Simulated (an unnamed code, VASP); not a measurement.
## Two plane-wave programs on Ta

Contents of INCAR:

```
PREC = Accurate
ENCUT = 520
EDIFF = 1E-6
ISMEAR = -1
SIGMA = 0.08
LREAL = False
LASPH = True
NELM = 80
ALGO = Normal
ISIF = 2
LWAVE = False
LCHARG = False
GGA = PE
NBANDS = 36
```

The input KPOINTS:

```
Automatic mesh
0
Gamma
  12 12 1
```

POSCAR

```
Ta
1.0
    3.3195547167      0.0000000000      0.0000000000
    0.0000000000      3.3195547167      0.0000000000
    0.0000000000      0.0000000000     22.6391000000
Ta
5
Direct
    0.0000000000      0.0000000000      0.3620236451
    0.5000000000      0.5000000000      0.4256082500
    0.0000000000      0.0000000000      0.4999999768
    0.5000000000      0.5000000000      0.5743917566
    0.0000000000      0.0000000000      0.6379763715
```

Input for the unnamed code:

```yaml
crystal:
  lattice:
    - [3.3195547167, 0.0, 0.0]
    - [0.0, 3.3195547167, 0.0]
    - [0.0, 0.0, 22.6391]
  atoms:
    - { symbol: Ta, position: [0.0, 0.0, 0.3620236451] }
    - { symbol: Ta, position: [0.5, 0.5, 0.42560825] }
    - { symbol: Ta, position: [0.0, 0.0, 0.4999999768] }
    - { symbol: Ta, position: [0.5, 0.5, 0.5743917566] }
    - { symbol: Ta, position: [0.0, 0.0, 0.6379763715] }
kpoints:
  mp_grid: { grid: [12, 12, 1] }
scf:
  occupations: { method: fermi_dirac, width: 0.08 }
hamiltonian:
  xc: pbe
  pseudopotentials: { kind: paw }
output:
  forces: true
  stress: true
  eigenvalues: true
  core_levels:
    shells: { Ta: ["4f"] }
    counted_from: fermi_level
    add_spin: false
  write_density: true
  write_potential: true
  elf: true
  volumetric_format: npy
```

Alike in both runs: task single point; functional PBE; k mesh 12 × 12 × 1; occupations fermi-dirac, width 0.08 eV; no spin polarisation.

|  | VASP | unnamed code |
| --- | --- | --- |
| version | VASP 6.6.1 | unnamed code |
| potentials or method | VASP PAW PBE potentials, release 64 (Ta_pv) | PAW with the unnamed code's default frozen-core files, scalar-relativistic |
| plane-wave cutoff (eV) | 520 | 420 |
| valence electrons in the cell | 55 | 65 |

VASP gave:

* rms of the force components (eV/Å): 0.001

Question: What did the unnamed code give for the same quantities?

Answer: rms of the force components (eV/Å): 0.003.

Atom by atom the forces differ by 0.003 eV/Å (rms over components). VASP's potentials hold 55 valence electrons a cell and the unnamed code's 65, so a difference there can come from the potentials and not from the codes. The unnamed code's warnings: structure snapped to symmetry, xc potential rough in thin density.

Neither program's run includes spin-orbit coupling.

Run times:

|  | unnamed code | VASP |
| --- | --- | --- |
| wall time | 34 s | not given |
| run on | 2 threads | 1 core |
| processor | Intel Xeon 6975P-C (Granite Rapids) | Intel Xeon Platinum 8488C (Sapphire Rapids) |
| launch command | `dft run input.yaml --threads 2 --pin off --max-ram 4096MiB --backend cpu --events-out ev --progress --plain --runs-dir out` | `mpirun -np 1 vasp_std > vasp.out` |

Each run was timed once on a shared host, so it is rough. A run may also have computed things that aren't shown. The unnamed code was a development build. These times show the scale of the cost.
